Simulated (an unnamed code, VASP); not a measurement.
TiAl: VASP beside the unnamed code

Contents of INCAR:

```
PREC     = Accurate       # precision mode
ENCUT    = 520            # plane-wave cutoff, eV
EDIFF    = 1E-6           # SCF threshold, eV
ISMEAR   = 0              # smearing method
SIGMA    = 0.15           # smearing width, eV
LREAL    = F              # projectors in reciprocal space
LASPH    = T              # aspherical terms in the spheres
NELM     = 60             # most SCF steps
ALGO     = Fast           # electronic algorithm
ISIF     = 2              # what is computed and relaxed
LWAVE    = F              # write WAVECAR
LCHARG   = T              # write CHGCAR
GGA      = CA             # functional
LELF     = T              # ELF
LVHAR    = T            
NBANDS   = 14             # bands
```

Contents of KPOINTS:

```
regular mesh
0
Gamma
  16 16 16
```

File POSCAR:

```
TiAl
1.0
    3.3050788691      0.0000000000      0.0000000000
    0.0000000000      3.3050788691      0.0000000000
    0.0000000000      0.0000000000      3.1262741023
Ti Al
1 1
Direct
    0.0000000000      0.0000000000      0.0000000000
    0.5000000000      0.5000000000      0.5000000000
```

Input for the unnamed code:

```yaml
crystal:
  lattice:
    - [3.3050788691, 0.0, 0.0]
    - [0.0, 3.3050788691, 0.0]
    - [0.0, 0.0, 3.1262741023]
  atoms:
    - { symbol: Ti, position: [0.0, 0.0, 0.0] }
    - { symbol: Al, position: [0.5, 0.5, 0.5] }
basis:
  ecutwfc: 520.0
kpoints:
  mp_grid: { grid: [16, 16, 16] }
hamiltonian:
  xc: lda
  pseudopotentials: { kind: paw, paw: { folder: soft_1 } }
scf:
  occupations: { method: gaussian, width: 0.15 }
output:
  forces: true
  stress: true
  eigenvalues: true
```

Alike in both runs: task single point; functional LDA; k mesh 16 × 16 × 16; occupations gaussian, width 0.15 eV; no spin polarisation.

|  | VASP | unnamed code |
| --- | --- | --- |
| version | VASP 6.6.1 | unnamed code |
| potentials or method | VASP PAW LDA potentials, release 64 (Ti_sv, Al) | scalar-relativistic, plane waves, PAW |
| plane-wave cutoff (eV) | 520 | 520 |
| valence electrons in the cell | 15 | 15 |

|  | VASP | unnamed code | unnamed code less VASP |
| --- | --- | --- | --- |
| gap on the k mesh at the Fermi level (eV) | none | none | - |
| pressure (GPa) | -11.0 | -11.2 | -0.14 |
| traceless stress, the component that is largest in VASP (GPa) | -1.43 | -1.42 | +0.009 |

The unnamed code warns that its potentials were made for another functional, while VASP's fit it. LDA's correlation is that of Perdew and Zunger in VASP and of Perdew and Wang (1992) in the unnamed code. A gap of «none» marks a metal or a gap that the smearing closes.

Run times:

- unnamed code: 4.4 s of wall time on 1 thread of an AMD EPYC 9R45 (Zen 5), started by `dft run input.yaml --threads 1 --pin off --max-ram 2048MiB --backend cpu --events-out ev --progress --plain --runs-dir out`.

Each time is that of a single run on a host shared with other jobs, which can slow it. A run may also have computed things that aren't shown. The unnamed code was a development build. These times show the scale of the cost.
